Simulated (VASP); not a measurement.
Write the native input for VASP 6.6.1 that does the following.

```
Task                   : single point
Functional             : PBE
Potentials or basis    : VASP PAW PBE potentials, release 64 (Cs_sv, Cl, H)
Cutoff                 : 400 eV
k mesh                 : 2 × 2 × 2
Occupations            : gaussian, width 0.02 eV
Spin                   : collinear spin
Starting moments       : [0.0, 0.0, 0.0, 0.0, 0.0, 0.0, 0.0, 0.0, 0.0, 0.0, 0.0, 0.0, 0.0, 0.0, 0.0, 0.14, 0.59] μB
Dipole correction      : no
Further INCAR settings : ALGO = Normal; EDIFF = 1e-06; NBANDS = 82
```

The structure of Cs8HCl8 (a cell with a defect) lies in POSCAR:

```
Cs8HCl8
1.0
    0.0000000000     -8.4058580770      0.0000000000
    0.0000000000     -4.2029290385     -8.4058580770
    8.4058580770     -4.2029290385      0.0000000000
Cs Cl H
8 8 1
Direct
    0.4971360403      0.0009601637      0.0006558521
    1.0026746732      0.0011791777      0.0010985196
    0.2534250496      0.4986644982      0.0011248108
    0.7479757501      0.4988041627      0.0006955863
    0.2501964084      0.0026375653      0.4985927625
    0.5027854338      0.4973698059      0.4985958556
    0.7464224880      0.0028851308      0.4993195176
   -0.0007538790      0.4971195042      0.4993441433
    0.5006328279      0.2500230174      0.2478936690
    0.0005941690      0.2499058372      0.2479661185
    0.2529020810      0.7499723338      0.2444720076
    0.7367882545      0.7500550143      0.2759008038
    0.2479491660      0.2518218819      0.7520935926
    0.4963809717      0.7499769735      0.7560613017
    0.7498035825      0.2481412345      0.7521717524
    0.0166122838      0.7500667918      0.7149606792
   -0.1133342951      0.7500820193     -0.0261097675
```

These files were run (other wordings do the same):

INCAR

```
SYSTEM = Cs8HCl8
ALGO = Normal
EDIFF = 1E-6
ENCUT = 400
GGA = PE
GGA_COMPAT = .False.
ISIF = 2
ISMEAR = 0
ISPIN = 2
LASPH = .True.
LCHARG = .False.
LORBIT = 11
LREAL = .False.
LWAVE = .False.
MAGMOM = 0 0 0 0 0 0 0 0 0 0 0 0 0 0 0 0.14 0.59
NBANDS = 82
NELM = 200
PREC = Accurate
SIGMA = 0.02
```

KPOINTS

```
k-points
0
Gamma
  2 2 2
  0 0 0
```

Potentials or basis: VASP PAW PBE potentials, release 64 (Cs_sv, Cl, H).

Launch:

```bash
$ cat potpaw_PBE.64/Cs_sv/POTCAR potpaw_PBE.64/Cl/POTCAR potpaw_PBE.64/H/POTCAR > POTCAR
$ mpirun -np 1 vasp_std > vasp.out
```

Results of the run:

```
Pressure                                              : 0.4 GPa
Largest force                                         : 0.021 eV/Å
Band gap on the k mesh                                : 1.72 eV
Net moment                                            : 1.00 μB per cell
Site moments                                          : Cs +0.01, +0.00 (each value once); Cl +0.00, +0.07, +0.14 (each value once); H +0.29 μB
Valence electrons inside the program's atomic spheres : Cs 6.58; Cl 5.13, 5.12, 5.11 (each value once); H 0.43
```

Caveat: the k points lie up to 0.46 Å⁻¹ apart; spin-orbit coupling is left out, which moves the levels of the heavy elements.

Wall time 17 min on 1 thread of Oxide Virtual Turin-like Processor (shared host), peak memory 0.84 GiB.
